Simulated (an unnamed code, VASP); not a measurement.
## HfSn2Se6: VASP beside the unnamed code

INCAR

```
PREC     = Accurate       # precision mode
ENCUT    = 520            # plane-wave cutoff, eV
EDIFF    = 1E-7           # SCF threshold, eV
ISMEAR   = 0              # smearing method
SIGMA    = 0.1            # smearing width, eV
LREAL    = False          # projectors in reciprocal space
LASPH    = True           # aspherical terms in the spheres
NELM     = 60             # most SCF steps
ALGO     = Normal         # electronic algorithm
ISIF     = 2              # what is computed and relaxed
LWAVE    = False          # write WAVECAR
LCHARG   = True           # write CHGCAR
GGA      = PE             # functional
LELF     = True           # ELF
LVHAR    = True         
NBANDS   = 47             # bands
```

KPOINTS

```
Automatic mesh
0
Gamma
  3 3 3
```

Contents of POSCAR:

```
HfSn2Se6
1.0
    3.3434348000      1.9303330000      7.1845547000
   -3.3434348000      1.9303330000      7.1845547000
    0.0000000000     -3.8606660000      7.1845547000
Hf Sn Se
1 2 6
Direct
    0.0000000000      0.0000000000      0.0000000000
    0.6666050000      0.6666050000      0.6666050000
    0.3333950000      0.3333950000      0.3333950000
    0.5958630000      0.2567470000      0.9266070000
    0.2567470000      0.9266070000      0.5958630000
    0.9266070000      0.5958630000      0.2567470000
    0.4041370000      0.7432530000      0.0733930000
    0.0733930000      0.4041370000      0.7432530000
    0.7432530000      0.0733930000      0.4041370000
```

Input for the unnamed code:

```yaml
crystal:
  lattice:
    - [3.3434348, 1.930333, 7.1845547]
    - [-3.3434348, 1.930333, 7.1845547]
    - [0.0, -3.860666, 7.1845547]
  atoms:
    - { symbol: Hf, position: [0.0, 0.0, 0.0] }
    - { symbol: Sn, position: [0.666605, 0.666605, 0.666605] }
    - { symbol: Sn, position: [0.333395, 0.333395, 0.333395] }
    - { symbol: Se, position: [0.595863, 0.256747, 0.926607] }
    - { symbol: Se, position: [0.256747, 0.926607, 0.595863] }
    - { symbol: Se, position: [0.926607, 0.595863, 0.256747] }
    - { symbol: Se, position: [0.404137, 0.743253, 0.073393] }
    - { symbol: Se, position: [0.073393, 0.404137, 0.743253] }
    - { symbol: Se, position: [0.743253, 0.073393, 0.404137] }
basis:
  ecutwfc: 420
kpoints:
  mp_grid: { grid: [3, 3, 3] }
hamiltonian:
  xc: pbe
scf:
  occupations: { method: gaussian, width: 0.1 }
  lower_state_search: "off"
output:
  forces: true
  stress: true
  eigenvalues: true
```

Alike in both runs: task single point; functional PBE; k mesh 3 × 3 × 3; occupations gaussian, width 0.1 eV; no spin polarisation.

|  | VASP | unnamed code |
| --- | --- | --- |
| version | VASP 6.6.1 | unnamed code |
| potentials or method | VASP PAW PBE potentials, release 64 (Hf_pv, Sn_d, Se) | scalar-relativistic, plane waves, PAW |
| plane-wave cutoff (eV) | 520 | 420 |
| valence electrons in the cell | 74 | 150 |

VASP gave:

* gap on the k mesh at the Fermi level (eV): 0.65
* least direct gap on the mesh (eV): 0.65
* pressure (GPa): -0.1
* rms of the force components (eV/Å): 0.009

Q: What did the unnamed code give for the same quantities?

A: gap on the k mesh at the Fermi level (eV): 0.65; least direct gap on the mesh (eV): 0.65; pressure (GPa): 0.0; rms of the force components (eV/Å): 0.007.

Atom by atom the forces differ by 0.013 eV/Å (rms over components). VASP's potentials hold 74 valence electrons a cell and the unnamed code's 150, so a difference there can come from the potentials and not from the codes.

Neither program's run includes spin-orbit coupling.

Time and hardware:

|  | VASP | unnamed code |
| --- | --- | --- |
| wall time | not given | 4.1 s |
| run on | 1 core | 4 threads |
| processor | AMD EPYC 9R45 (Zen 5) | Arm Neoverse V1 |
| launch command | `mpirun -np 1 vasp_std > vasp.out` | `dft run input.yaml --threads 4 --pin off --max-ram 8192MiB --backend cpu --events-out ev --progress --plain --runs-dir out` |

Each run was timed once on a shared host, so it is rough. A time includes anything else that the run computed. The unnamed code was a development build. These times show the scale of the cost.
